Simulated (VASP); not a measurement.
# AlIr: single point with LDA

The system is AlIr.

```
Al Ir
1.0
     0.00000    2.99455    2.99455
     2.99455    0.00000    2.99455
     2.99455    2.99455    0.00000
Al Ir
2 2
Cartesian
  0.0000 0.0000 0.0000
  2.9946 2.9946 2.9946
  1.4973 1.4973 1.4973
  4.4918 4.4918 4.4918
```

* Program: VASP 6.6.1
* Task: single point
* Functional: LDA
* Potentials or basis: VASP PAW LDA potentials, release 64 (Al, Ir_sv_GW)
* Cutoff: 560 eV
* k mesh: 7 × 7 × 7
* Occupations: fermi-dirac, width 0.0816 eV
* Spin: no spin polarisation

The pressure is -6.2 GPa. The band gap on the k mesh is zero (bands 20 and 21 overlap by 1.50 eV).

Levels at points of the mesh, in eV from the Fermi level:
```tsv
k point	band 17	band 18	band 19	band 20	band 21	band 22	band 23	band 24
(0.00, 0.00, 0.00)	-1.78	-0.16	-0.16	0.91	2.06	2.06	2.06	4.21
```

Wall time 44 s on 1 thread of Intel(R) Xeon(R) Platinum 8375C CPU @ 2.90GHz (Ice Lake), on a shared host, peak memory 0.19 GiB.

Caveat: the cell stands under tension; spin-orbit coupling is left out, which moves the levels of the heavy elements.
